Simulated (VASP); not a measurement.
# AlRu (Pm-3m) in VASP: notebook

AlRu is run at these levels: LDA; tasks: single point.

All numbers are computed with VASP 6.6.1; they aren't measurements. Logs are shortened: lines on timing, memory, paths and dates and some standing lists are left out, and cuts for length are marked.

**1. The cell of the first run**

It takes space group Pm-3m (No. 221, cubic). Conventional cell: a = 2.953 Å, b = 2.953 Å, c = 2.953 Å, α = 90.00°, β = 90.00°, γ = 90.00°. Within 3.4 Å of Al (site symmetry m-3m) lie 8 Ru at 2.56 Å and 6 Al at 2.95 Å. Ru (site symmetry m-3m) has 8 Al at 2.56 Å and 6 Ru at 2.95 Å within 3.4 Å.

**2. Single point, LDA**

INCAR

```
SYSTEM = AlRu
PREC = Accurate ; ENCUT = 500
EDIFF = 1E-6 ; ISMEAR = 0
SIGMA = 0.1 ; LREAL = .FALSE.
LASPH = .TRUE. ; NELM = 120
ALGO = Normal ; ISIF = 2
LWAVE = .FALSE. ; LCHARG = .FALSE.
GGA = CA ; NBANDS = 16
GGA_COMPAT = .FALSE.
```

KPOINTS

```
regular mesh
0
G
  12 12 12
  0 0 0
```

POSCAR

```
AlRu
1.0
    2.9532764511      0.0000000000      0.0000000000
    0.0000000000      2.9532764511      0.0000000000
    0.0000000000      0.0000000000      2.9532764511
Al Ru
1 1
Direct
    0.0000000000      0.0000000000      0.0000000000
    0.5000000000      0.5000000000      0.5000000000
```

Potentials or basis: VASP PAW LDA potentials, release 64 (Al, Ru_pv).

Run with:

```
$ cat potpaw_LDA.64/Al/POTCAR potpaw_LDA.64/Ru_pv/POTCAR > POTCAR
$ mpirun -np 1 vasp_std > vasp.out
```

OUTCAR:

```text
SYSTEM = AlRu
   PREC = Accurate
   ENCUT = 500
   EDIFF = 1E-6
   ISMEAR = 0
   LREAL = .FALSE.
   LASPH = .TRUE.
   NELM = 120
   ISIF = 2
   GGA = CA

 ion  position               nearest neighbor table
   1  0.000  0.000  0.000-   2 2.56   2 2.56   2 2.56   2 2.56   2 2.56   2 2.56   2 2.56   2 2.56

   2  0.500  0.500  0.500-   1 2.56   1 2.56   1 2.56   1 2.56   1 2.56   1 2.56   1 2.56   1 2.56

  LATTYP: Found a simple cubic cell.
 ALAT       =     2.9532764511

  Lattice vectors:

 A1 = (   2.9532764511,   0.0000000000,   0.0000000000)
 A2 = (   0.0000000000,   2.9532764511,   0.0000000000)
 A3 = (   0.0000000000,   0.0000000000,   2.9532764511)

Analysis of symmetry for initial positions (statically):
=====================================================================
 Subroutine PRICEL returns:
 Original cell was already a primitive cell.

 Routine SETGRP: Setting up the symmetry group for a
 simple cubic supercell.

 Subroutine GETGRP returns: Found 48 space group operations
 (whereof 48 operations were pure point group operations)
 out of a pool of 48 trial point group operations.

The static configuration has the point symmetry O_h .

Analysis of symmetry for dynamics (positions and initial velocities):
=====================================================================
 Subroutine PRICEL returns:
 Original cell was already a primitive cell.

 Routine SETGRP: Setting up the symmetry group for a
 simple cubic supercell.

 Subroutine GETGRP returns: Found 48 space group operations
 (whereof 48 operations were pure point group operations)
 out of a pool of 48 trial point group operations.

The dynamic configuration has the point symmetry O_h .

 Subroutine INISYM returns: Found 48 space group operations
 (whereof 48 operations are pure point group operations),
 and found     1 'primitive' translations

----------------------------------------------------------------------------------------

                                     Primitive cell

  volume of cell :      25.7580

  direct lattice vectors                    reciprocal lattice vectors
     2.953276451  0.000000000  0.000000000     0.338606973  0.000000000  0.000000000
     0.000000000  2.953276451  0.000000000     0.000000000  0.338606973  0.000000000
     0.000000000  0.000000000  2.953276451     0.000000000  0.000000000  0.338606973

  length of vectors
     2.953276451  2.953276451  2.953276451     0.338606973  0.338606973  0.338606973

  position of ions in fractional coordinates (direct lattice)
     0.000000000  0.000000000  0.000000000
     0.500000000  0.500000000  0.500000000

  ion indices of the primitive-cell ions
[... 79 lines left out ...]
   IBRION =     -1    ionic relax: 0-MD 1-quasi-New 2-CG
   NFREE  =      0    steps in history (QN), initial steepest desc. (CG)
   ISIF   =      2    stress and relaxation
   ISYM   =      2    0-nonsym 1-usesym 2-fastsym
   POTIM  = 0.5000    time-step for ionic-motion
   TEBEG  =    0.0;   TEEND  =   0.0 temperature during run
   PSTRESS=    0.0 pullay stress
   NELECT =      17.0000    total number of electrons
   NUPDOWN=      -1.0000    fix difference up-down
   EMIN   =  10.00;   EMAX   =-10.00  energy-range for DOS
   EFERMI =   0.00;   METHOD = LEGACY
   ISMEAR =     0;   SIGMA  =   0.10  broadening in eV -4-tet -1-fermi 0-gaus
   EFERMI_NEDOS =   21; number of points for ismear=-14 and -15
   IALGO  =     38    algorithm
   IMIX   =      4    mixing-type and parameters
     AMIX     =   0.40;   BMIX     =  1.00
     AMIX_MAG =   1.60;   BMIX_MAG =  1.00
  volume/ion in A,a.u.               =      12.88        86.91
  Fermi-wavevector in a.u.,A,eV,Ry     =   1.425346  2.693514 27.641757  2.031612
  Thomas-Fermi vector in A             =   2.545740
   LORBIT       =      0    0 simple, 1 ext, 2 COOP (PROOUT), +10 PAW based schemes
   GGA     = CA    functional components
   LHFCALC =     F    Hartree Fock is set to
   AEXX    =    0.0000 exact exchange contribution
   IVDW    =     0    specifies the selected vdW correction
   LEPSILON=     F    determine dielectric tensor
   LRPA    =     F    only Hartree local field effects (RPA)
 non-spin polarized calculation
 Gauss-broadening in eV      SIGMA  =   0.10
  energy-cutoff  :      500.00
  volume of cell :       25.76
 maximum number of plane-waves:       672
 NGX is ok and might be reduce to    24

 number of electron      16.9999999 magnetization

 Free energy of the ion-electron system (eV)
  ---------------------------------------------------
  ext. energy  EPLUGINS =         0.00000000
  ---------------------------------------------------
  free energy    TOTEN  =       -16.19344274 eV

  energy without entropy =      -16.18667811  energy(sigma->0) =      -16.19006042

 E-fermi :  11.0675     XC(G=0): -12.9928

 val. band max:       11.0620691718   @ k =   0.0833   0.0833   0.0000
 cond. band min:      11.0810931487   @ k =   0.2500   0.0833   0.0833
 fundamental gap:      0.0190239768
 Fermi energy:        11.0674869892

 k-point     1 :       0.0000    0.0000    0.0000
  band No.  band energies     occupation
      1     -30.5123      2.00000
      2     -30.5123      2.00000
      3     -30.5123      2.00000
      4       1.1845      2.00000
      5       7.2637      2.00000
      6       7.2637      2.00000
[... 433 lines left out ...]
      3     -30.4765      2.00000
      4       4.8825      2.00000
      5       6.9841      2.00000
      6       9.0823      2.00000
[... 8 lines left out ...]
     15      23.6791      0.00000
     16      26.5828      0.00000

 [... further k-points ...]

------------------------ aborting loop because EDIFF is reached ----------------------------------------

  FORCE on cell =-STRESS in cart. coord.  units (eV):
  Direction    XX          YY          ZZ          XY          YZ          ZX
  --------------------------------------------------------------------------------------
  -------------------------------------------------------------------------------------
  Total        0.0960603      0.0960603      0.0960603     -0.0000000      0.0000000     -0.0000000
  in kB        5.9750574      5.9750574      5.9750574     -0.0000000      0.0000000     -0.0000000
  external PRESSURE =       5.9750574 kB  Pullay stress =       0.0000000 kB

 VOLUME and BASIS-vectors are now :
 -----------------------------------------------------------------------------
  energy-cutoff  :      500.00
  volume of cell :       25.76
      direct lattice vectors                 reciprocal lattice vectors
     2.953276451  0.000000000  0.000000000     0.338606973  0.000000000  0.000000000
     0.000000000  2.953276451  0.000000000     0.000000000  0.338606973  0.000000000
     0.000000000  0.000000000  2.953276451     0.000000000  0.000000000  0.338606973

 POSITION                                       TOTAL-FORCE (eV/Angst)
 -----------------------------------------------------------------------------------
      0.00000      0.00000      0.00000         0.000000      0.000000      0.000000
      1.47664      1.47664      1.47664         0.000000      0.000000      0.000000
 -----------------------------------------------------------------------------------
    total drift:                                0.000000     -0.000000     -0.000000

  FREE ENERGIE OF THE ION-ELECTRON SYSTEM (eV)
  ---------------------------------------------------
  free  energy   TOTEN  =       -16.1934427384 eV

  energy  without entropy=      -16.1866781084  energy(sigma->0) =      -16.19006042
```

stdout:

```text
POSCAR found type information on POSCAR AlRu
 POSCAR found :  2 types and       2 ions
 scaLAPACK will be used
 LDA part: xc-table for (Slater(with rela. corr.)+CA(PZ))
 , standard interpolation
 POSCAR, INCAR and KPOINTS ok, starting setup
 FFT: planning ... GRIDC
 FFT: planning ... GRID_SOFT
 FFT: planning ... GRID
 WAVECAR not read
 entering main loop
```

It took 24 s on 1 thread of Intel Xeon 8481C, shared host; peak memory 0.15 GiB.

What came out:

| Property | Result |
| --- | --- |
| Free energy | -16.1934 eV |
| Pressure | 0.6 GPa |
| Band gap on the k mesh | zero (an odd number of electrons rules out a gap without spin polarisation) |

**3. Single point, LDA**

INCAR

```
PREC = Accurate
ENCUT = 500
EDIFF = 1E-6
ISMEAR = -1
SIGMA = 0.15
LREAL = False
LASPH = True
NELM = 120
ALGO = Normal
ISIF = 2
LWAVE = False
LCHARG = False
NBANDS = 16
GGA_COMPAT = False
```

KPOINTS

```
Automatic mesh
0
Gamma
  12 12 12
```

POSCAR

```
AlRu
1.0
    2.9551751799      0.0000000000      0.0000000000
    0.0000000000      2.9551751799      0.0000000000
    0.0000000000      0.0000000000      2.9551751799
Al Ru
1 1
Direct
    0.0000000000      0.0000000000      0.0000000000
    0.5000000000      0.5000000000      0.5000000000
```

Potentials or basis: VASP PAW LDA potentials, release 64 (Al, Ru_pv).

Run with:

```
$ cat potpaw_LDA.64/Al/POTCAR potpaw_LDA.64/Ru_pv/POTCAR > POTCAR
$ mpirun -np 1 vasp_std > vasp.out
```

Wall time 14 s (1 thread of Intel Xeon 8481C, shared host); peak memory 0.15 GiB.

The run converged. Its results:

```yaml
Free_energy: -16.2411 eV
Pressure: 0.6 GPa
Band_gap_on_the_k_mesh: zero (an odd number of electrons rules out a gap without spin polarisation)
```

Levels at points of the mesh, in eV from the Fermi level:
```tsv
k point	band 7	band 8	band 9	band 10	band 11	band 12
(0.00, 0.00, 0.00)	0.17	0.17	0.17	6.18	6.18	6.18
(0.50, 0.00, 0.00)	-1.71	-1.71	0.44	2.38	7.45	11.15
(0.50, 0.50, 0.00)	-1.39	-1.26	-1.26	1.58	5.49	6.58
(0.50, 0.50, 0.50)	1.68	1.68	2.68	4.20	4.20	4.20
```

The gap in the log of VASP goes by the Fermi energy; the results here count the filled bands.